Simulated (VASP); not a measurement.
# CuO (P6_3/mmc) in VASP: single point with PBE+U

Aim: the single point of CuO with PBE+U.

All numbers are computed with VASP 6.6.1; they aren't measurements. Logs are shortened: lines on timing, memory, paths and dates and some standing lists are left out, and cuts for length are marked.

## 1. The cell of the first run

The structure is hexagonal, space group P6_3/mmc (No. 194). Conventional cell: a = 3.180 Å, b = 3.180 Å, c = 4.431 Å, α = 90.00°, β = 90.00°, γ = 120.00°. Within 2.8 Å of Cu (site symmetry -3m) lie 6 O at 2.14 Å and 2 Cu at 2.22 Å. O (site symmetry -6m2) has 6 Cu at 2.14 Å and 6 O at 2.88 Å within 2.9 Å.

## 2. Single point, PBE+U, collinear spin, zero start

INCAR

```
  ALGO = Normal
  EDIFF = 1E-6
  ENCUT = 820
  GGA = PE
  GGA_COMPAT = F
  ISIF = 2
  ISMEAR = 0
  ISPIN = 2
  LASPH = T
  LCHARG = F
  LDAU = T
  LDAUJ = 0 0
  LDAUL = 2 -1
  LDAUPRINT = 1
  LDAUTYPE = 2
  LDAUU = 8 0
  LMAXMIX = 4
  LORBIT = 11
  LREAL = F
  LWAVE = F
  MAGMOM = 0 0 0 0
  NBANDS = 37
  NELM = 200
  PREC = Accurate
  SIGMA = 0.05
```

KPOINTS

```
k-points
0
Gamma
  7 7 4
```

POSCAR

```
CuO
1.0
    3.1795331000      0.0000000000      0.0000000000
   -1.5897665500      2.7535564400      0.0000000000
    0.0000000000      0.0000000000      4.4314907300
Cu O
2 2
Direct
    0.0000000000      0.0000000000      0.0000000000
    0.0000000000      0.0000000000      0.5000000000
    0.3333333333      0.6666666667      0.2500000000
    0.6666666667      0.3333333333      0.7500000000
```

Potentials or basis: VASP PAW PBE potentials, release 64 (Cu_sv_GW, O).

Started as:

```bash
cat potpaw_PBE.64/Cu_sv_GW/POTCAR potpaw_PBE.64/O/POTCAR > POTCAR
mpirun -np 1 vasp_std > vasp.out
```

OUTCAR:

```text
EDIFF = 1E-6
   ENCUT = 820
   GGA = PE
   ISIF = 2
   ISMEAR = 0
   ISPIN = 2
   LASPH = T
   LORBIT = 11
   LREAL = F
   NELM = 200
   PREC = Accurate

 ion  position               nearest neighbor table
   1  0.000  0.000  0.000-   3 2.14   4 2.14   4 2.14   3 2.14   4 2.14   3 2.14   2 2.22   2 2.22

   2  0.000  0.000  0.500-   3 2.14   4 2.14   4 2.14   3 2.14   4 2.14   3 2.14   1 2.22   1 2.22

   3  0.333  0.667  0.250-   1 2.14   2 2.14   1 2.14   2 2.14   1 2.14   2 2.14
   4  0.667  0.333  0.750-   1 2.14   2 2.14   1 2.14   2 2.14   1 2.14   2 2.14

  LATTYP: Found a hexagonal cell.
 ALAT       =     3.1795331000
 C/A-ratio  =     1.3937551806

  Lattice vectors:

 A1 = (   3.1795331000,   0.0000000000,   0.0000000000)
 A2 = (  -1.5897665500,   2.7535564400,   0.0000000000)
 A3 = (   0.0000000000,   0.0000000000,   4.4314907300)

Analysis of symmetry for initial positions (statically):
=====================================================================
 Subroutine PRICEL returns:
 Original cell was already a primitive cell.

 Routine SETGRP: Setting up the symmetry group for a
 hexagonal supercell.

 Subroutine GETGRP returns: Found 24 space group operations
 (whereof 12 operations were pure point group operations)
 out of a pool of 24 trial point group operations.

The static configuration has the point symmetry D_3d.
 The point group associated with its full space group is D_6h.

Analysis of symmetry for dynamics (positions and initial velocities):
=====================================================================
 Subroutine PRICEL returns:
 Original cell was already a primitive cell.

 Routine SETGRP: Setting up the symmetry group for a
 hexagonal supercell.

 Subroutine GETGRP returns: Found 24 space group operations
 (whereof 12 operations were pure point group operations)
 out of a pool of 24 trial point group operations.

The dynamic configuration has the point symmetry D_3d.
 The point group associated with its full space group is D_6h.

Analysis of structural, dynamic, and magnetic symmetry:
=====================================================================
 Subroutine PRICEL returns:
 Original cell was already a primitive cell.

 Routine SETGRP: Setting up the symmetry group for a
 hexagonal supercell.

 Subroutine GETGRP returns: Found 24 space group operations
 (whereof 12 operations were pure point group operations)
 out of a pool of 24 trial point group operations.

The overall configuration has the point symmetry D_3d.
 The point group associated with its full space group is D_6h.

 Subroutine INISYM returns: Found 24 space group operations
 (whereof 12 operations are pure point group operations),
 and found     1 'primitive' translations

----------------------------------------------------------------------------------------

                                     Primitive cell

  volume of cell :      38.7978

  direct lattice vectors                    reciprocal lattice vectors
     3.179533100  0.000000000  0.000000000     0.314511587  0.181583349  0.000000000
    -1.589766550  2.753556440  0.000000000     0.000000000  0.363166698  0.000000000
     0.000000000  0.000000000  4.431490730     0.000000000  0.000000000  0.225657699

  length of vectors
     3.179533100  3.179533103  4.431490730     0.363166698  0.363166698  0.225657699
[... 154 lines left out ...]
  o =  0.8679  v =  0.0000 -0.7439 -0.0000 -0.0000  0.6683  0.0000  0.0000  0.0000  0.0000  0.0000      0.0000  0.0000  0.0000  0.0000  0.0000  0.0000  0.0000  0.0000  0.0000  0.0000
  o =  0.9342  v =  0.0000  0.0000 -1.0000  0.0000  0.0000  0.0000  0.0000  0.0000  0.0000  0.0000      0.0000  0.0000  0.0000  0.0000  0.0000  0.0000  0.0000  0.0000  0.0000  0.0000
  o =  0.9342  v =  0.0000  0.0000  0.0000  0.0000  0.0000  0.0000  0.0000 -1.0000  0.0000  0.0000      0.0000  0.0000  0.0000  0.0000  0.0000  0.0000  0.0000  0.0000  0.0000  0.0000
  o =  0.9470  v =  0.0000  0.0000  0.0000  0.0000  0.0000 -0.7439  0.0000 -0.0000 -0.6683 -0.0000      0.0000  0.0000  0.0000  0.0000  0.0000  0.0000  0.0000  0.0000  0.0000  0.0000
  o =  0.9470  v =  0.0000  0.0000  0.0000  0.0000  0.0000  0.0000  0.6683  0.0000 -0.0000  0.7439      0.0000  0.0000  0.0000  0.0000  0.0000  0.0000  0.0000  0.0000  0.0000  0.0000
  o =  0.9470  v =  0.7439 -0.0000 -0.0000  0.6683 -0.0000  0.0000  0.0000  0.0000  0.0000  0.0000      0.0000  0.0000  0.0000  0.0000  0.0000  0.0000  0.0000  0.0000  0.0000  0.0000
  o =  0.9470  v = -0.0000 -0.6683 -0.0000 -0.0000 -0.7439  0.0000  0.0000  0.0000  0.0000  0.0000      0.0000  0.0000  0.0000  0.0000  0.0000  0.0000  0.0000  0.0000  0.0000  0.0000

atom =   2  type =  1  l = 2

 onsite density matrix

spin component  1

  0.9117 -0.0000  0.0000 -0.0393  0.0000
 -0.0000  0.9032 -0.0000 -0.0000 -0.0393
  0.0000 -0.0000  0.9342 -0.0000  0.0000
 -0.0393 -0.0000 -0.0000  0.9032  0.0000
  0.0000 -0.0393  0.0000  0.0000  0.9117

spin component  2

  0.9117 -0.0000  0.0000 -0.0393  0.0000
 -0.0000  0.9032 -0.0000 -0.0000 -0.0393
  0.0000 -0.0000  0.9342 -0.0000  0.0000
 -0.0393 -0.0000 -0.0000  0.9032  0.0000
  0.0000 -0.0393  0.0000  0.0000  0.9117

 occupancies and eigenvectors

  o =  0.8679  v =  0.0000  0.0000  0.0000  0.0000  0.0000  0.6683  0.0000 -0.0000  0.7439 -0.0000      0.0000  0.0000  0.0000  0.0000  0.0000  0.0000  0.0000  0.0000  0.0000  0.0000
  o =  0.8679  v =  0.0000  0.0000  0.0000  0.0000  0.0000  0.0000 -0.7439  0.0000 -0.0000 -0.6683      0.0000  0.0000  0.0000  0.0000  0.0000  0.0000  0.0000  0.0000  0.0000  0.0000
  o =  0.8679  v = -0.6683 -0.0000  0.0000 -0.7439 -0.0000  0.0000  0.0000  0.0000  0.0000  0.0000      0.0000  0.0000  0.0000  0.0000  0.0000  0.0000  0.0000  0.0000  0.0000  0.0000
  o =  0.8679  v = -0.0000  0.7439 -0.0000 -0.0000  0.6683  0.0000  0.0000  0.0000  0.0000  0.0000      0.0000  0.0000  0.0000  0.0000  0.0000  0.0000  0.0000  0.0000  0.0000  0.0000
  o =  0.9342  v =  0.0000 -0.0000 -1.0000 -0.0000  0.0000  0.0000  0.0000  0.0000  0.0000  0.0000      0.0000  0.0000  0.0000  0.0000  0.0000  0.0000  0.0000  0.0000  0.0000  0.0000
  o =  0.9342  v =  0.0000  0.0000  0.0000  0.0000  0.0000  0.0000  0.0000  1.0000  0.0000 -0.0000      0.0000  0.0000  0.0000  0.0000  0.0000  0.0000  0.0000  0.0000  0.0000  0.0000
  o =  0.9470  v =  0.0000  0.0000  0.0000  0.0000  0.0000 -0.7439  0.0000 -0.0000  0.6683 -0.0000      0.0000  0.0000  0.0000  0.0000  0.0000  0.0000  0.0000  0.0000  0.0000  0.0000
  o =  0.9470  v =  0.0000  0.0000  0.0000  0.0000  0.0000  0.0000 -0.6683  0.0000  0.0000  0.7439      0.0000  0.0000  0.0000  0.0000  0.0000  0.0000  0.0000  0.0000  0.0000  0.0000
  o =  0.9470  v =  0.7439 -0.0000  0.0000 -0.6683  0.0000  0.0000  0.0000  0.0000  0.0000  0.0000      0.0000  0.0000  0.0000  0.0000  0.0000  0.0000  0.0000  0.0000  0.0000  0.0000
  o =  0.9470  v = -0.0000 -0.6683  0.0000  0.0000  0.7439  0.0000  0.0000  0.0000  0.0000  0.0000      0.0000  0.0000  0.0000  0.0000  0.0000  0.0000  0.0000  0.0000  0.0000  0.0000

 number of electron      49.9999999 magnetization       0.0000507

 Free energy of the ion-electron system (eV)
  ---------------------------------------------------
  ext. energy  EPLUGINS =         0.00000000
  ---------------------------------------------------
  free energy    TOTEN  =       -11.31147019 eV

  energy without entropy =      -11.30301532  energy(sigma->0) =      -11.30724275

 E-fermi :   4.8396     XC(G=0): -12.4974

 val. band max:        4.8289097174   @ k =   0.4286   0.1429   0.0000
 cond. band min:       4.8469245364   @ k =   0.2857   0.1429   0.5000
 fundamental gap:      0.0180148190
 Fermi energy:         4.8396435350

 spin component 1

 k-point     1 :       0.0000    0.0000    0.0000
  band No.  band energies     occupation
      1    -104.8623      1.00000
      2    -104.8287      1.00000
      3     -62.5241      1.00000
      4     -62.2630      1.00000
      5     -62.2630      1.00000
      6     -62.2398      1.00000
[... 949 lines left out ...]
     36      25.2678      0.00000
     37      27.8989      0.00000
 Fermi energy:         4.8396435350

 spin component 2

 k-point     1 :       0.0000    0.0000    0.0000
  band No.  band energies     occupation
      1    -104.8622      1.00000
      2    -104.8287      1.00000
      3     -62.5241      1.00000
      4     -62.2630      1.00000
      5     -62.2630      1.00000
      6     -62.2398      1.00000
[... 949 lines left out ...]
     36      25.2678      0.00000
     37      27.8989      0.00000

------------------------ aborting loop because EDIFF is reached ----------------------------------------

  FORCE on cell =-STRESS in cart. coord.  units (eV):
  Direction    XX          YY          ZZ          XY          YZ          ZX
  --------------------------------------------------------------------------------------
  -------------------------------------------------------------------------------------
  Total       -2.9220226     -2.9220226      7.6054024      0.0000000      0.0000000     -0.0000000
  in kB     -120.6665725   -120.6665728    314.0693814      0.0000000      0.0000000     -0.0000000
  external PRESSURE =      24.2454121 kB  Pullay stress =       0.0000000 kB

 VOLUME and BASIS-vectors are now :
 -----------------------------------------------------------------------------
  energy-cutoff  :      820.00
  volume of cell :       38.80
      direct lattice vectors                 reciprocal lattice vectors
     3.179533100  0.000000000  0.000000000     0.314511587  0.181583349  0.000000000
    -1.589766550  2.753556440  0.000000000     0.000000000  0.363166698  0.000000000
     0.000000000  0.000000000  4.431490730     0.000000000  0.000000000  0.225657699

 POSITION                                       TOTAL-FORCE (eV/Angst)
 -----------------------------------------------------------------------------------
      0.00000      0.00000      0.00000        -0.000000      0.000000     -0.000000
      0.00000      0.00000      2.21575        -0.000000      0.000000     -0.000000
     -0.00000      1.83570      1.10787        -0.000000      0.000000      0.000000
      1.58977      0.91785      3.32362         0.000000     -0.000000      0.000000
 -----------------------------------------------------------------------------------
    total drift:                               -0.000000      0.000000      0.000000

  FREE ENERGIE OF THE ION-ELECTRON SYSTEM (eV)
  ---------------------------------------------------
  free  energy   TOTEN  =       -11.3114701882 eV

  energy  without entropy=      -11.3030153202  energy(sigma->0) =      -11.30724275

 total charge

# of ion       s       p       d       f       tot
--------------------------------------------------
    1        2.194   6.317   9.099   0.009  17.620
    2        2.194   6.317   9.099   0.009  17.620
    3        1.580   3.292   0.000   0.000   4.872
    4        1.580   3.292   0.000   0.000   4.872
--------------------------------------------------
tot          7.547  19.219  18.198   0.019  44.984

 magnetization (x)

# of ion       s       p       d       f       tot
--------------------------------------------------
    1       -0.000   0.000   0.000   0.000   0.000
    2       -0.000   0.000   0.000   0.000   0.000
    3        0.000   0.000   0.000   0.000   0.000
    4        0.000   0.000   0.000   0.000   0.000
--------------------------------------------------
tot          0.000   0.000   0.000   0.000   0.000
```

It took 3.9 min on 1 thread of Intel Xeon Platinum 8375C at 2.90GHz (Ice Lake), shared host; peak memory 0.29 GiB.

Results:

```
Free energy                                           : -11.3115 eV
Pressure                                              : 2.4 GPa
Band gap on the k mesh                                : zero (filled and empty bands overlap)
Net moment                                            : 0.00 μB per cell
Valence electrons inside the program's atomic spheres : Cu 17.62; O 4.87
```

Eigenvalues of the final occupation matrices:
```csv
site,spin,trace,eigenvalues
site 1 d,1,4.56,0.87 0.87 0.93 0.95 0.95
site 1 d,2,4.56,0.87 0.87 0.93 0.95 0.95
site 2 d,1,4.56,0.87 0.87 0.93 0.95 0.95
site 2 d,2,4.56,0.87 0.87 0.93 0.95 0.95
```

Caveat: the stress differs along the axes, from -12 to 31 GPa.
